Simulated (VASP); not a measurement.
Here is a VASP 6.6.1 calculation.

The input INCAR:

```
PREC = Accurate ; ENCUT = 410
EDIFF = 1E-6 ; ISMEAR = 0
SIGMA = 0.1 ; LREAL = False
LASPH = True ; NELM = 120
ALGO = Normal ; ISIF = 2
LWAVE = False ; LCHARG = False
LDIPOL = True ; IDIPOL = 3
DIPOL = 0.5 0.5 0.500 ; GGA = PE
IVDW = 12 ; NBANDS = 20
GGA_COMPAT = False ; NELMDL = -8
```

The input KPOINTS:

```
Automatic mesh
0
Gamma
  9 9 1
```

File POSCAR:

```
GeSe2
1.0
    3.2821152000      0.0000000000      0.0000000000
   -1.6410576000      2.8423951413      0.0000000000
    0.0000000000      0.0000000000     32.0000000000
Ge Se
1 2
Direct
    0.0000000000      0.0000000000      0.5000000000
    0.3333333333      0.6666666667      0.5434962861
    0.6666666667      0.3333333333      0.4565037139
```

Potentials or basis: VASP PAW PBE potentials, release 64 (Ge_d, Se).

Launch:

```sh
$ cat potpaw_PBE.64/Ge_d/POTCAR potpaw_PBE.64/Se/POTCAR > POTCAR
$ mpirun -np 1 vasp_std > vasp.out
```

Q: What does it give for the largest force?

A: 3.661 eV/Å.

Q: What does it give for the band gap on the k mesh?

A: Zero (bands 13 and 14 overlap by 0.08 eV).

Forces in eV/Å, atoms in the order of the input:
```
Ge   0.000  0.000  0.000
Se   0.000  0.000  3.661
Se   0.000  0.000 -3.661
```

The PBE+D3(BJ) single point behind this (3 atoms in its input) took 91 s on one MPI rank of Intel Xeon 8481C. The host was shared, so the time is rough.
